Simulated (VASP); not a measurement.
# BaTiO3 (Cm) in VASP: further runs

Runs on BaTiO3. Level: PBE+U. Tasks: single point.

All numbers are computed with VASP 6.6.1; they aren't measurements. Logs are shortened: lines on timing, memory, paths and dates and some standing lists are left out, and cuts for length are marked.

## Step 1: The cell of the first run

It takes space group Cm (No. 8, monoclinic). The conventional cell has a = 5.772 Å, b = 5.747 Å, c = 4.008 Å, α = 90.00°, β = 90.00°, γ = 90.00°. Within 3.7 Å of Ba (site symmetry m) lie 12 O at 2.80 to 2.98 Å and 8 Ti at 3.46 to 3.57 Å. Ti (site symmetry m) has 6 O at 1.89 to 2.19 Å within 2.5 Å. Within 2.6 Å of O (site symmetry m) lie 2 Ti at 1.93 to 2.09 Å. O (site symmetry 1) has 2 Ti at 1.89 to 2.19 Å within 2.5 Å.

## Step 2: Single point, PBE+U (atom 3 (O) moved +0.080 Å towards its neighbour atom 2 (Ti) at 2.011 Å)

Contents of INCAR:

```
ALGO = Normal ; EDIFF = 1E-7
ENCUT = 520 ; GGA = PE
ISIF = 2 ; ISMEAR = 0
LASPH = True ; LCHARG = False
LDAU = True ; LDAUJ = 0 0 0
LDAUL = -1 2 -1 ; LDAUPRINT = 1
LDAUTYPE = 2 ; LDAUU = 0 4 0
LMAXMIX = 4 ; LREAL = False
LWAVE = False ; NBANDS = 28
NELM = 150 ; PREC = Accurate
SIGMA = 0.05
```

Contents of KPOINTS:

```
k-points
0
Gamma
  6 6 6
```

Contents of POSCAR:

```
BaTiO3
1.0
    4.0082194746      0.0000000000      0.0000000000
    0.0000000000      2.8732814721      2.8859183788
    0.0000000000     -2.8732814721      2.8859183788
Ba Ti O
1 1 3
Direct
    0.0000000000      0.0080771845      0.0080771845
    0.5000000000      0.5197092871      0.5197092871
   -0.0198940279      0.4927441850      0.4927441850
    0.5000000000      0.4938075372      0.9829991522
    0.5000000000      0.9829991522      0.4938075372
```

Potentials or basis: VASP PAW PBE potentials, release 64 (Ba_sv, Ti_sv, O).

Launch:

```sh
cat potpaw_PBE.64/Ba_sv/POTCAR potpaw_PBE.64/Ti_sv/POTCAR potpaw_PBE.64/O/POTCAR > POTCAR
mpirun -np 1 vasp_std > vasp.out
```

OUTCAR:

```text
EDIFF = 1E-7
   ENCUT = 520
   GGA = PE
   ISIF = 2
   ISMEAR = 0
   LASPH = True
   LREAL = False
   NELM = 150
   PREC = Accurate

 ion  position               nearest neighbor table
   1  0.000  0.008  0.008-   3 2.80   4 2.82   5 2.82   4 2.82   5 2.82   3 2.88   3 2.88   5 2.90
                             4 2.90   5 2.90   4 2.90   3 2.98   2 3.46   2 3.46   2 3.50   2 3.50
   2  0.500  0.520  0.520-   4 1.89   5 1.89   3 1.93   3 2.09   5 2.19   4 2.19   1 3.46   1 3.46
                             1 3.50   1 3.50   1 3.50   1 3.50   1 3.57   1 3.57
   3  0.980  0.493  0.493-   2 1.93   2 2.09   1 2.80   1 2.88   1 2.88   1 2.98
   4  0.500  0.494  0.983-   2 1.89   2 2.19   1 2.82   1 2.82   1 2.90   1 2.90
   5  0.500  0.983  0.494-   2 1.89   2 2.19   1 2.82   1 2.82   1 2.90   1 2.90

  LATTYP: Found a base centered orthorhombic cell.
 ALAT       =     5.7465629442
 B/A-ratio  =     1.0043980748
 C/A-ratio  =     0.6974985767

  Lattice vectors:

 A1 = (   0.0000000000,   2.8732814721,  -2.8859183788)
 A2 = (   0.0000000000,   2.8732814721,   2.8859183788)
 A3 = (   4.0082194746,   0.0000000000,   0.0000000000)

Analysis of symmetry for initial positions (statically):
=====================================================================
 Subroutine PRICEL returns:
 Original cell was already a primitive cell.

 Routine SETGRP: Setting up the symmetry group for a
 base centered orthorhombic supercell.

 Subroutine GETGRP returns: Found  2 space group operations
 (whereof  2 operations were pure point group operations)
 out of a pool of  8 trial point group operations.

The static configuration has the point symmetry C_1h.

Analysis of symmetry for dynamics (positions and initial velocities):
=====================================================================
 Subroutine PRICEL returns:
 Original cell was already a primitive cell.

 Routine SETGRP: Setting up the symmetry group for a
 base centered orthorhombic supercell.

 Subroutine GETGRP returns: Found  2 space group operations
[... 162 lines left out ...]
  0.0000  0.0000 -0.0508 -0.0046  0.2142

spin component  2

  0.1094 -0.0022  0.0000  0.0000  0.0000
 -0.0022  0.2422  0.0000  0.0000  0.0000
  0.0000  0.0000  0.1374  0.0022 -0.0508
  0.0000  0.0000  0.0022  0.1081 -0.0046
  0.0000  0.0000 -0.0508 -0.0046  0.2142

 occupancies and eigenvectors

  o =  0.1079  v =  0.0000  0.0000 -0.0068  0.9992  0.0399  0.0000  0.0000  0.0000  0.0000  0.0000      0.0000  0.0000  0.0000  0.0000  0.0000  0.0000  0.0000  0.0000  0.0000  0.0000
  o =  0.1079  v =  0.0000  0.0000  0.0000  0.0000  0.0000  0.0000  0.0000 -0.0068  0.9992  0.0399      0.0000  0.0000  0.0000  0.0000  0.0000  0.0000  0.0000  0.0000  0.0000  0.0000
  o =  0.1094  v =  0.0000  0.0000  0.0000  0.0000  0.0000 -0.9999 -0.0163  0.0000  0.0000  0.0000      0.0000  0.0000  0.0000  0.0000  0.0000  0.0000  0.0000  0.0000  0.0000  0.0000
  o =  0.1094  v = -0.9999 -0.0163  0.0000  0.0000  0.0000  0.0000  0.0000  0.0000  0.0000  0.0000      0.0000  0.0000  0.0000  0.0000  0.0000  0.0000  0.0000  0.0000  0.0000  0.0000
  o =  0.1121  v =  0.0000  0.0000  0.0000  0.0000  0.0000  0.0000  0.0000 -0.8954  0.0116 -0.4452      0.0000  0.0000  0.0000  0.0000  0.0000  0.0000  0.0000  0.0000  0.0000  0.0000
  o =  0.1121  v =  0.0000  0.0000 -0.8954  0.0116 -0.4452  0.0000  0.0000  0.0000  0.0000  0.0000      0.0000  0.0000  0.0000  0.0000  0.0000  0.0000  0.0000  0.0000  0.0000  0.0000
  o =  0.2397  v =  0.0000  0.0000 -0.4453 -0.0387  0.8945  0.0000  0.0000  0.0000  0.0000  0.0000      0.0000  0.0000  0.0000  0.0000  0.0000  0.0000  0.0000  0.0000  0.0000  0.0000
  o =  0.2397  v =  0.0000  0.0000  0.0000  0.0000  0.0000  0.0000  0.0000 -0.4453 -0.0387  0.8945      0.0000  0.0000  0.0000  0.0000  0.0000  0.0000  0.0000  0.0000  0.0000  0.0000
  o =  0.2422  v = -0.0163  0.9999  0.0000  0.0000  0.0000  0.0000  0.0000  0.0000  0.0000  0.0000      0.0000  0.0000  0.0000  0.0000  0.0000  0.0000  0.0000  0.0000  0.0000  0.0000
  o =  0.2422  v =  0.0000  0.0000  0.0000  0.0000  0.0000 -0.0163  0.9999  0.0000  0.0000  0.0000      0.0000  0.0000  0.0000  0.0000  0.0000  0.0000  0.0000  0.0000  0.0000  0.0000

 number of electron      39.9999995 magnetization

 Free energy of the ion-electron system (eV)
  ---------------------------------------------------
  ext. energy  EPLUGINS =         0.00000000
  ---------------------------------------------------
  free energy    TOTEN  =       -37.27690911 eV

  energy without entropy =      -37.27690911  energy(sigma->0) =      -37.27690911

 E-fermi :   4.0884     XC(G=0): -11.0612

 val. band max:        3.6865276543   @ k =   0.5000   0.5000   0.5000
 cond. band min:       6.2374616518   @ k =   0.0000   0.0000   0.0000
 fundamental gap:      2.5509339975
 Fermi energy:         4.0883503086

 k-point     1 :       0.0000    0.0000    0.0000
  band No.  band energies     occupation
      1     -53.9086      2.00000
      2     -30.1038      2.00000
      3     -30.0933      2.00000
      4     -30.0719      2.00000
      5     -21.2529      2.00000
      6     -13.1702      2.00000
[... 733 lines left out ...]
     27      10.9860      0.00000
     28      11.9102      0.00000

 [... further k-points ...]

------------------------ aborting loop because EDIFF is reached ----------------------------------------

  FORCE on cell =-STRESS in cart. coord.  units (eV):
  Direction    XX          YY          ZZ          XY          YZ          ZX
  --------------------------------------------------------------------------------------
  -------------------------------------------------------------------------------------
  Total        1.8058526      1.6556491      1.4770269      0.0000000      0.0000000     -0.0825725
  in kB       43.5260421     39.9057213     35.6004342      0.0000000      0.0000000     -1.9902259
  external PRESSURE =      39.6773992 kB  Pullay stress =       0.0000000 kB

 VOLUME and BASIS-vectors are now :
 -----------------------------------------------------------------------------
  energy-cutoff  :      520.00
  volume of cell :       66.47
      direct lattice vectors                 reciprocal lattice vectors
     4.008219475  0.000000000  0.000000000     0.249487336  0.000000000  0.000000000
     0.000000000  2.873281472  2.885918379     0.000000000  0.174017062  0.173255073
     0.000000000 -2.873281472  2.885918379     0.000000000 -0.174017062  0.173255073

 POSITION                                       TOTAL-FORCE (eV/Angst)
 -----------------------------------------------------------------------------------
      0.00000      0.00000      0.04662        -0.094099      0.000000     -0.040229
      2.00411      0.00000      2.99968        -0.065161      0.000000     -0.590332
      3.92848      0.00000      2.84404         0.801161      0.000000     -0.041391
      2.00411     -1.40559      4.26194        -0.320951     -0.339990      0.335976
      2.00411      1.40559      4.26194        -0.320951      0.339990      0.335976
 -----------------------------------------------------------------------------------
    total drift:                               -0.000682      0.000002     -0.000473

  FREE ENERGIE OF THE ION-ELECTRON SYSTEM (eV)
  ---------------------------------------------------
  free  energy   TOTEN  =       -37.2769091052 eV

  energy  without entropy=      -37.2769091052  energy(sigma->0) =      -37.27690911
```

stdout:

```text
POSCAR found type information on POSCAR BaTiO
 POSCAR found :  3 types and       5 ions
 scaLAPACK will be used
 LDA part: xc-table for (Slater+PW92), standard interpolation
 POSCAR, INCAR and KPOINTS ok, starting setup
 FFT: planning ... GRIDC
 FFT: planning ... GRID_SOFT
 FFT: planning ... GRID
 WAVECAR not read
 entering main loop
```

It took 67 s on 1 thread of Intel Xeon 6975P-C (Granite Rapids), shared host; peak memory 0.26 GiB.

Results:

```
Free energy            : -37.2769 eV
Pressure               : 4.0 GPa
Largest force          : 0.802 eV/Å
Band gap on the k mesh : 2.55 eV (least direct gap 2.99 eV)
```

Forces in eV/Å, atoms in the order of the input:
```
Ba  -0.094  0.000 -0.040
Ti  -0.065  0.000 -0.590
O    0.801  0.000 -0.041
O   -0.321 -0.340  0.336
O   -0.321  0.340  0.336
```

Stress tensor (GPa, compression positive):
```
 4.35  0.00 -0.20
 0.00  3.99  0.00
-0.20  0.00  3.56
```

Levels at points of the mesh, in eV from the valence-band top:
```tsv
k point	band 17	band 18	band 19	band 20	band 21	band 22	band 23	band 24
(0.00, 0.00, 0.00)	-1.08	-0.50	-0.46	-0.43	2.55	2.66	2.71	4.16
(0.50, 0.00, 0.00)	-1.64	-1.55	-1.09	-1.02	2.85	3.97	4.07	4.14
(0.00, 0.50, 0.00)	-1.64	-1.61	-0.94	-0.83	2.74	3.98	3.99	4.14
(0.50, 0.50, 0.00)	-1.83	-0.94	-0.91	-0.08	4.02	4.07	4.41	4.62
(0.00, 0.50, 0.50)	-1.82	-0.95	-0.90	-0.20	4.01	4.03	4.33	4.84
(0.50, 0.50, 0.50)	-2.30	-0.13	-0.02	0.00	4.54	4.57	4.67	6.30
```

Eigenvalues of the final occupation matrices:
```
    site  spin  trace               eigenvalues
site 2 d     1   0.81  0.11 0.11 0.11 0.24 0.24
site 2 d     2   0.81  0.11 0.11 0.11 0.24 0.24
```

Caveat: the cell differs from its parent crystal (atom 3 (O) moved +0.080 Å towards its neighbour atom 2 (Ti) at 2.011 Å); the cell stands under pressure; spin-orbit coupling is left out, which moves the levels of the heavy elements.

## Step 3: Single point, PBE+U (atom 3 (O) moved -0.060 Å towards its neighbour atom 2 (Ti) at 2.011 Å)

Contents of INCAR:

```
SYSTEM = BaTiO3
  ALGO = Normal
  EDIFF = 1E-6
  ENCUT = 520
  GGA = PE
  ISIF = 2
  ISMEAR = 0
  LASPH = .True.
  LCHARG = .False.
  LDAU = .True.
  LDAUJ = 0 0 0
  LDAUL = -1 2 -1
  LDAUPRINT = 1
  LDAUTYPE = 2
  LDAUU = 0 4 0
  LMAXMIX = 4
  LREAL = .False.
  LWAVE = .False.
  NBANDS = 28
  NELM = 150
  PREC = Accurate
  SIGMA = 0.05
```

Contents of KPOINTS:

```
k-points
0
Gamma
  6 6 6
  0 0 0
```

Edit POSCAR of step 2 so:

```diff
@@ -10,3 +10,3 @@
     0.5000000000      0.5197092871      0.5197092871
-   -0.0198940279      0.4927441850      0.4927441850
+    0.0149205209      0.4907888295      0.4907888295
     0.5000000000      0.4938075372      0.9829991522
```

Potentials or basis: VASP PAW PBE potentials, release 64 (Ba_sv, Ti_sv, O).

Launch:

```sh
cat potpaw_PBE.64/Ba_sv/POTCAR potpaw_PBE.64/Ti_sv/POTCAR potpaw_PBE.64/O/POTCAR > POTCAR
mpirun -np 1 vasp_std > vasp.out
```

OUTCAR:

```text
SYSTEM = BaTiO3
   EDIFF = 1E-6
   ENCUT = 520
   GGA = PE
   ISIF = 2
   ISMEAR = 0
   LASPH = .True.
   LREAL = .False.
   NELM = 150
   PREC = Accurate

 ion  position               nearest neighbor table
   1  0.000  0.008  0.008-   3 2.79   4 2.82   5 2.82   4 2.82   5 2.82   3 2.88   3 2.88   5 2.90
                             4 2.90   5 2.90   4 2.90   3 2.99   2 3.46   2 3.46   2 3.50   2 3.50
   2  0.500  0.520  0.520-   4 1.89   5 1.89   3 1.95   3 2.07   4 2.19   5 2.19   1 3.46   1 3.46
[... 992 lines left out ...]
  -------------------------------------------------------------------------------------
  Total        1.5816553      1.6133443      1.4661661      0.0000000      0.0000000      0.0542522
  in kB       38.1222680     38.8860589     35.3386586      0.0000000      0.0000000      1.3076269
  external PRESSURE =      37.4489952 kB  Pullay stress =       0.0000000 kB

 VOLUME and BASIS-vectors are now :
 -----------------------------------------------------------------------------
  energy-cutoff  :      520.00
  volume of cell :       66.47
      direct lattice vectors                 reciprocal lattice vectors
     4.008219475  0.000000000  0.000000000     0.249487336  0.000000000  0.000000000
     0.000000000  2.873281472  2.885918379     0.000000000  0.174017062  0.173255073
     0.000000000 -2.873281472  2.885918379     0.000000000 -0.174017062  0.173255073

 POSITION                                       TOTAL-FORCE (eV/Angst)
 -----------------------------------------------------------------------------------
      0.00000      0.00000      0.04662         0.070971      0.000000     -0.047543
      2.00411      0.00000      2.99968         0.032350      0.000000     -0.599259
      0.05980      0.00000      2.83275        -0.584633      0.000000      0.028344
      2.00411     -1.40559      4.26194         0.240656     -0.305444      0.309229
      2.00411      1.40559      4.26194         0.240656      0.305444      0.309229
 -----------------------------------------------------------------------------------
    total drift:                               -0.000350      0.000001     -0.000562

  FREE ENERGIE OF THE ION-ELECTRON SYSTEM (eV)
  ---------------------------------------------------
  free  energy   TOTEN  =       -37.2907741922 eV

  energy  without entropy=      -37.2907741922  energy(sigma->0) =      -37.29077419
```

OSZICAR:

```text
N       E                     dE             d eps       ncg     rms          rms(c)
DAV:   1     0.443901758098E+03    0.44390E+03   -0.20780E+04  3808   0.154E+03
DAV:   2    -0.329848960659E+01   -0.44720E+03   -0.42721E+03  4408   0.430E+02
DAV:   3    -0.469520169857E+02   -0.43654E+02   -0.43340E+02  5248   0.134E+02
DAV:   4    -0.490736358989E+02   -0.21216E+01   -0.21169E+01  5860   0.251E+01
DAV:   5    -0.491413912172E+02   -0.67755E-01   -0.67743E-01  5144   0.346E+00    0.232E+01
DAV:   6    -0.371437461489E+02    0.11998E+02   -0.57369E+01  5864   0.679E+01    0.895E+00
DAV:   7    -0.373540898489E+02   -0.21034E+00   -0.78765E+00  5028   0.170E+01    0.569E+00
DAV:   8    -0.372950402650E+02    0.59050E-01   -0.11750E+00  4772   0.948E+00    0.218E+00
DAV:   9    -0.372996805273E+02   -0.46403E-02   -0.19202E-01  4656   0.342E+00    0.104E+00
DAV:  10    -0.373022563170E+02   -0.25758E-02   -0.10758E-01  4448   0.202E+00    0.920E-01
DAV:  11    -0.372926487546E+02    0.96076E-02   -0.72797E-02  5088   0.237E+00    0.352E-01
DAV:  12    -0.372909296404E+02    0.17191E-02   -0.47656E-03  4912   0.665E-01    0.116E-01
DAV:  13    -0.372908153823E+02    0.11426E-03   -0.23451E-03  5264   0.344E-01    0.679E-02
DAV:  14    -0.372907833908E+02    0.31992E-04   -0.21143E-04  4608   0.115E-01    0.317E-02
DAV:  15    -0.372907817875E+02    0.16033E-05   -0.14655E-05  4480   0.314E-02    0.243E-02
DAV:  16    -0.372907737179E+02    0.80696E-05   -0.34048E-05  4444   0.314E-02    0.596E-03
DAV:  17    -0.372907741922E+02   -0.47427E-06   -0.48500E-06  4316   0.223E-02
   1 F= -.37290774E+02 E0= -.37290774E+02  d E =-.126337E-30
```

stdout:

```text
POSCAR found type information on POSCAR BaTiO
 POSCAR found :  3 types and       5 ions
 scaLAPACK will be used
 LDA part: xc-table for (Slater+PW92), standard interpolation
 POSCAR, INCAR and KPOINTS ok, starting setup
 FFT: planning ... GRIDC
 FFT: planning ... GRID_SOFT
 FFT: planning ... GRID
 WAVECAR not read
 entering main loop
```

It took 60 s on 1 thread of Intel Xeon 6975P-C (Granite Rapids), shared host; peak memory 0.26 GiB.

What came out:

| Quantity | Value |
| --- | --- |
| Free energy | -37.2908 eV |
| Pressure | 3.7 GPa |
| Largest force | 0.600 eV/Å |
| Band gap on the k mesh | 2.52 eV (least direct gap 2.96 eV) |

Forces in eV/Å, atoms in the order of the input:
```
Ba   0.071  0.000 -0.048
Ti   0.032  0.000 -0.599
O   -0.585  0.000  0.028
O    0.241 -0.305  0.309
O    0.241  0.305  0.309
```

Levels at points of the mesh, in eV from the valence-band top:
| k point | band 16 | band 17 | band 18 | band 19 | band 20 | band 21 | band 22 | band 23 | band 24 | band 25 |
| --- | --- | --- | --- | --- | --- | --- | --- | --- | --- | --- |
| (0.00, 0.00, 0.00) | -1.23 | -1.08 | -0.49 | -0.46 | -0.43 | 2.52 | 2.66 | 2.70 | 4.14 | 4.15 |
| (0.50, 0.00, 0.00) | -2.02 | -1.65 | -1.54 | -1.10 | -1.03 | 2.83 | 3.94 | 4.06 | 4.12 | 5.63 |
| (0.00, 0.50, 0.00) | -1.93 | -1.67 | -1.63 | -0.94 | -0.83 | 2.73 | 3.97 | 3.98 | 4.13 | 5.76 |
| (0.50, 0.50, 0.00) | -2.53 | -1.84 | -0.95 | -0.92 | -0.08 | 4.00 | 4.04 | 4.39 | 4.59 | 7.40 |
| (0.00, 0.50, 0.50) | -2.53 | -1.80 | -0.95 | -0.89 | -0.21 | 3.99 | 4.02 | 4.32 | 4.83 | 7.29 |
| (0.50, 0.50, 0.50) | -2.35 | -2.31 | -0.13 | -0.02 | 0.00 | 4.52 | 4.55 | 4.64 | 6.29 | 6.43 |

Eigenvalues of the final occupation matrices:
```csv
site,spin,trace,eigenvalues
site 2 d,1,0.81,0.11 0.11 0.11 0.24 0.24
site 2 d,2,0.81,0.11 0.11 0.11 0.24 0.24
```

Caveat: the cell differs from its parent crystal (atom 3 (O) moved -0.060 Å towards its neighbour atom 2 (Ti) at 2.011 Å); the cell stands under pressure; spin-orbit coupling is left out, which moves the levels of the heavy elements. A k mesh can miss the band edges.

[end of part 1 of 2]
